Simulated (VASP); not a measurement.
A run of VASP 6.6.1 is set up as follows.

Contents of INCAR:

```
SYSTEM = Ru
ALGO     = Normal         ! electronic algorithm
EDIFF    = 1E-7           ! SCF threshold, eV
EDIFFG   = -0.005         ! ionic threshold
ENCUT    = 500            ! plane-wave cutoff, eV
GGA_COMPAT= .False.      
IBRION   = 2              ! ionic algorithm
ISIF     = 3              ! what is computed and relaxed
ISMEAR   = -1             ! smearing method
LASPH    = .True.         ! aspherical terms in the spheres
LCHARG   = .False.        ! write CHGCAR
LREAL    = .False.        ! projectors in reciprocal space
LWAVE    = .False.        ! write WAVECAR
NELM     = 120            ! most SCF steps
NELMIN   = 4            
NSW      = 60             ! ionic steps
PREC     = Accurate       ! precision mode
SIGMA    = 0.1            ! smearing width, eV
```

File KPOINTS:

```
k-points
0
Gamma
  21 21 21
  0 0 0
```

POSCAR

```
Ru
1.0
   -1.4845828241      1.4845828241      1.4845828241
    1.4845828241     -1.4845828241      1.4845828241
    1.4845828241      1.4845828241     -1.4845828241
Ru
1
Direct
    0.0000000000      0.0000000000      0.0000000000
```

Potentials or basis: VASP PAW LDA potentials, release 64 (Ru_pv).

The run is started by

```console
$ cat potpaw_LDA.64/Ru_pv/POTCAR > POTCAR
$ mpirun -np 1 vasp_std > vasp.out
```

(1) Predict the relaxed cell.

(2) Estimate the relaxed volume.

Answers

(1) a = 2.601 Å, b = 2.601 Å, c = 2.601 Å, α = 109.47°, β = 109.47°, γ = 109.47°.

(2) 13.55 Å³/atom.

Cost: the LDA cell relaxation behind this needed 83 s of wall time on one MPI rank of Intel Xeon 8481C. The host was shared with other jobs, which can slow a run.
